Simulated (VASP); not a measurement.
A run of VASP 6.6.1 is set up as follows.

Contents of INCAR:

```
PREC = Accurate
ENCUT = 400
EDIFF = 1E-6
ISMEAR = 0
SIGMA = 0.03
LREAL = F
LASPH = T
NELM = 120
ALGO = Normal
ISIF = 2
LWAVE = F
LCHARG = T
LDIPOL = T
IDIPOL = 3
DIPOL = 0.5 0.5 0.285
GGA = PS
IVDW = 13
LELF = T
LVHAR = T
LVACPOTAV = T
NBANDS = 20
GGA_COMPAT = F
NELMDL = -8
```

The input KPOINTS:

```
regular mesh
0
Gamma
  12 12 1
```

POSCAR

```
WS2
1.0
    3.1307380353      0.0000000000      0.0000000000
   -1.5653690177      2.7112986712      0.0000000000
    0.0000000000      0.0000000000     30.0800000023
S W
2 1
Direct
    0.6666666667      0.3333333333      0.2326980184
    0.6666666667      0.3333333333      0.3371158113
    0.3333333333      0.6666666667      0.2849069149
```

Potentials or basis: VASP PAW PBE potentials, release 64 (S, W_sv).

Launch:

```console
$ cat potpaw_PBE.64/S/POTCAR potpaw_PBE.64/W_sv/POTCAR > POTCAR
$ mpirun -np 1 vasp_std > vasp.out
```

(1) Predict the largest force.

(2) Estimate the band gap on the k mesh.

(3) Estimate the dispersion energy per atom.

## Answers

(1) 0.017 eV/Å.

(2) 2.00 eV (least direct gap 2.01 eV).

(3) -0.175 eV.

Caveat: the PAW data sets were made with another functional, which shifts forces and pressure a little; spin-orbit coupling is left out, which moves the levels of the heavy elements.

Run time: the PBEsol+D4 single point behind this (3 atoms in its input) took 2.5 min of wall time on one MPI rank of Intel Xeon 8481C. The host was shared with other jobs.
